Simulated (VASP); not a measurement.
A run of VASP 6.6.1 is set up as follows.

The input INCAR:

```
PREC     = Accurate       # precision mode
ENCUT    = 520            # plane-wave cutoff, eV
EDIFF    = 1E-6           # SCF threshold, eV
ISMEAR   = 0              # smearing method
SIGMA    = 0.1            # smearing width, eV
LREAL    = F              # projectors in reciprocal space
LASPH    = T              # aspherical terms in the spheres
NELM     = 150            # most SCF steps
ALGO     = Normal         # electronic algorithm
ISIF     = 2              # what is computed and relaxed
LWAVE    = F              # write WAVECAR
LCHARG   = T              # write CHGCAR
ISPIN    = 2              # spin polarisation
MAGMOM   = 4 4 0 0 0 0    # initial moments
LORBIT   = 11             # projections on sites
LMAXMIX  = 4              # l up to which the mixer works
GGA      = PE             # functional
LELF     = T              # ELF
LVHAR    = T            
NBANDS   = 38             # bands
```

Contents of KPOINTS:

```
Automatic mesh
0
Gamma
  6 6 4
```

The input POSCAR:

```
MnO2
1.0
    2.9041580000      0.0000000000      0.0000000000
    0.0000000000      3.8448100000      0.0000000000
    0.0000000000      0.0000000000      6.1642640000
Mn O
2 4
Direct
    0.0000000000      0.0000000000      0.6566985000
    0.5000000000      0.5000000000      0.3433015000
    0.0000000000      0.5000000000      0.5782005000
    0.5000000000      0.0000000000      0.4217995000
    0.0000000000      0.5000000000      0.1624325000
    0.5000000000      0.0000000000      0.8375675000
```

Potentials or basis: VASP PAW PBE potentials, release 64 (Mn_pv, O).

Launch:

```sh
$ cat potpaw_PBE.64/Mn_pv/POTCAR potpaw_PBE.64/O/POTCAR > POTCAR
$ mpirun -np 1 vasp_std > vasp.out
```

Task: What does it give for the band gap on the k mesh?

Result: Zero (filled and empty bands overlap).

Task: What does it give for the pressure?

Result: -6.4 GPa.

Task: Estimate the net moment.

Result: 6.00 μB per cell.

Task: What does it give for the largest force?

Result: 0.670 eV/Å.

Forces in eV/Å, atoms in the order of the input:
```
Mn   0.000  0.000  0.324
Mn   0.000  0.000 -0.324
O    0.000  0.000 -0.049
O    0.000  0.000  0.049
O    0.000  0.000  0.670
O    0.000  0.000 -0.670
```

Caveat: the k points lie up to 0.36 Å⁻¹ apart; semilocal functionals often make such compounds metallic where correlation or magnetic order opens a gap, which also shifts bond lengths; the run started ferromagnetic, and an antiferromagnetic order may lie lower in energy. With open d or f shells a metallic result of PBE can be an artefact of self-interaction; +U or a hybrid may open a gap.

Time and hardware: the PBE single point behind this (6 atoms in its input) needed 90 s of wall time on one MPI rank of Intel Xeon 6975P-C (Granite Rapids). The host was shared with other jobs.
